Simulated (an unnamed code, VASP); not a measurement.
## One calculation of Si9W4, two programs

```
CELL_PARAMETERS angstrom
0.00000 0.00000 -7.86683
-4.84349 -4.84349 -3.93341
-4.84349 4.84349 -3.93341
ATOMIC_POSITIONS crystal
Si 0.99255 0.33752 0.00000
Si 0.66602 0.33443 0.66776
Si 0.33378 0.33443 0.33224
Si 0.00154 0.99891 0.33224
Si 0.66341 0.99581 0.00000
Si 0.33378 0.99891 0.66776
Si 0.99255 0.66667 0.67086
Si 0.66341 0.66667 0.32914
Si 0.33097 0.66667 0.00000
Si 0.00237 0.66667 0.00000
Si 0.66992 0.66667 0.67086
Si 0.34078 0.66667 0.32914
Si 0.99956 0.33443 0.33224
Si 0.66992 0.33752 0.00000
Si 0.33179 0.33443 0.66776
Si 0.99956 0.99891 0.66776
Si 0.66732 0.99891 0.33224
Si 0.34078 0.99581 0.00000
W 0.33206 0.66667 0.66921
W 0.00127 0.66667 0.33079
W 0.66667 0.33252 0.33414
W 0.33206 0.33588 0.00000
W 0.00081 0.33252 0.66586
W 0.66667 0.00081 0.66586
W 0.33252 0.00081 0.33414
W 0.00127 0.99746 0.00000
```

Change from the starting cell: W vacancy, atoms relaxed.

Alike in both runs: functional PBE; k mesh 4 × 4 × 4; occupations gaussian, width 0.1 eV; no spin polarisation.

The unnamed code relaxed the structure, and its values are those at the end. VASP's run is a single point on that final structure, the one shown.

|  | VASP | unnamed code |
| --- | --- | --- |
| version | VASP 6.6.1 | unnamed code |
| potentials or method | VASP PAW PBE potentials, release 64 (Si, W_sv) | scalar-relativistic, plane waves, PAW |
| plane-wave cutoff (eV) | 520 | 420 |
| valence electrons in the cell | 184 | 184 |

VASP gave:

- gap on the k mesh at the Fermi level (eV): none
- pressure (GPa): -1.1
- rms of the force components (eV/Å): 0.003

Q: Estimate the unnamed code's values.

A: gap on the k mesh at the Fermi level (eV): none; pressure (GPa): -1.2; rms of the force components (eV/Å): 0.003.

A gap of «none» marks a metal or a gap that the smearing closes. The unnamed code's warnings: stress scf threshold loose.

Spin-orbit coupling is off throughout.

Run times:

- unnamed code: 44 s of wall time on 4 threads of an Intel Xeon at 2.3 GHz, started by `dft run input.yaml --threads 4 --pin off --max-ram 2560MiB --backend cpu --events-out ev --progress --plain --runs-dir out`.

Each time is that of a single run on a shared host, so it is rough. The unnamed code's time covers its whole relaxation, of 4 steps. The unnamed code was a development build.
